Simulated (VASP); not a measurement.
Wanted: the native input for a VASP 6.6.1 run.

```yaml
Task: single point
Functional: HSE06
Potentials_or_basis: VASP PAW PBE potentials, release 64 (Sn_d, O, Se)
Cutoff: 520 eV
k_mesh: 6 × 6 × 1
Occupations: fermi-dirac, width 0.02 eV
Spin: no spin polarisation
Dipole_correction: yes
Grid_for_exact_exchange_PRECFOCK: Normal
Further_INCAR_settings: ALGO = Normal; EDIFF = 1e-06; NBANDS = 20
Share_of_exact_exchange: 0.25
Screening_parameter: 0.2079 1/Å
```

SnSeO, a slab with vacuum:

```
Sn O Se
1.0
     3.42897    0.00000    0.00000
    -1.71448    3.04571    0.00000
     0.00000    0.00000   29.29934
Sn O Se
1 1 1
Direct
  0.99785 0.99569 0.31586
  0.33461 0.66923 0.34688
  0.66754 0.33508 0.25879
```

This cell differs from its parent crystal: uniaxial x strain -2.5%.

These files were run (other wordings do the same):

POSCAR

```
SnSeO
1.0
    3.4289662950      0.0000000000      0.0000000000
   -1.7144831475      3.0457147900      0.0000000000
    0.0000000000      0.0000000000     29.2993396888
Sn O Se
1 1 1
Direct
   -0.0021548577     -0.0043097154      0.3158562102
    0.3346138835      0.6692277671      0.3468762548
    0.6675409742      0.3350819484      0.2587900091
```

INCAR.step1

```
ALGO = Normal ; DIPOL = 0.5 0.5 0.307
EDIFF = 1E-5 ; ENCUT = 520
GGA = PE ; IDIPOL = 3
ISIF = 2 ; ISMEAR = -1
KPAR = 2 ; LASPH = T
LCHARG = F ; LDIPOL = T
LREAL = F ; LWAVE = T
NBANDS = 20 ; NELM = 60
PREC = Accurate ; SIGMA = 0.02
```

INCAR.step2

```
ALGO = Normal ; DIPOL = 0.5 0.5 0.307
EDIFF = 1E-6 ; ENCUT = 520
GGA = PE ; HFSCREEN = 0.2079
IDIPOL = 3 ; ISIF = 2
ISMEAR = -1 ; ISTART = 1
KPAR = 2 ; LASPH = T
LCHARG = F ; LDIPOL = T
LHFCALC = T ; LREAL = F
LWAVE = F ; NBANDS = 20
NELM = 60 ; PREC = Accurate
PRECFOCK = Normal ; SIGMA = 0.02
```

KPOINTS

```
k-points
0
Gamma
  6 6 1
```

Potentials or basis: VASP PAW PBE potentials, release 64 (Sn_d, O, Se).

Launch:

```bash
$ cat potpaw_PBE.64/Sn_d/POTCAR potpaw_PBE.64/O/POTCAR potpaw_PBE.64/Se/POTCAR > POTCAR
$ cp INCAR.step1 INCAR
$ mpirun -np 2 vasp_std > vasp.out
$ cp INCAR.step2 INCAR
$ mpirun -np 2 vasp_std > vasp.out
```

Results of the run:

```
Largest force          : 0.266 eV/Å
Band gap on the k mesh : 0.24 eV
```

Caveat: the cell differs from its parent crystal (uniaxial x strain -2.5%); the PAW data sets were made with another functional, which shifts forces and pressure a little; spin-orbit coupling is left out, which moves the levels of the heavy elements.

Wall time 25 min on 2 MPI ranks on Intel(R) Xeon(R) 6975P-C (Granite Rapids), with other jobs on the host, peak memory 0.65 GiB a rank.
